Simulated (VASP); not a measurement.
Runs of VASP 6.6.1 on Cr. The structure is that of space group Im-3m (No. 229), or close to it. The cells are those of the table. 

```csv
task,cell,k mesh,cutoff (eV),gap on the mesh (eV),pressure (GPa),relaxed volume (Å³/atom)
single point,"a = 2.415 Å, angles 109.5°, 1 atom",20 × 20 × 20,520,none,(a),-
relaxation of cell and atoms,"relaxed from a = 2.416 Å, angles 109.5°, 1 atom",20 × 20 × 20,600,none,0.0,10.84
relaxation of cell and atoms,"relaxed from a = 2.498 Å, angles 109.5°, 1 atom",10 × 10 × 10,600,none,-0.3,10.87
single point,"a = 2.416 Å, angles 109.5°, 1 atom",10 × 10 × 10,520,none,0.0,-
```

Alike in all rows: level LDA; potentials or basis VASP PAW LDA potentials, release 64 (Cr_pv); no spin polarisation; smearing gaussian 0.1 eV.

Task: Fill in the values left out.

Result: (a) 0.1.

Caveats: the run has no spin polarisation.

A gap of «none» marks levels without a gap at the run's occupations.

Wall times: LDA single point (2 runs), 5.2 to 21 s each; LDA cell relaxation (2 runs), 13 to 53 s each. They ran on one MPI rank of Intel Xeon Platinum 8259CL (Skylake/Cascade Lake). Each time covers all that its run computed. The hosts were shared with other jobs.
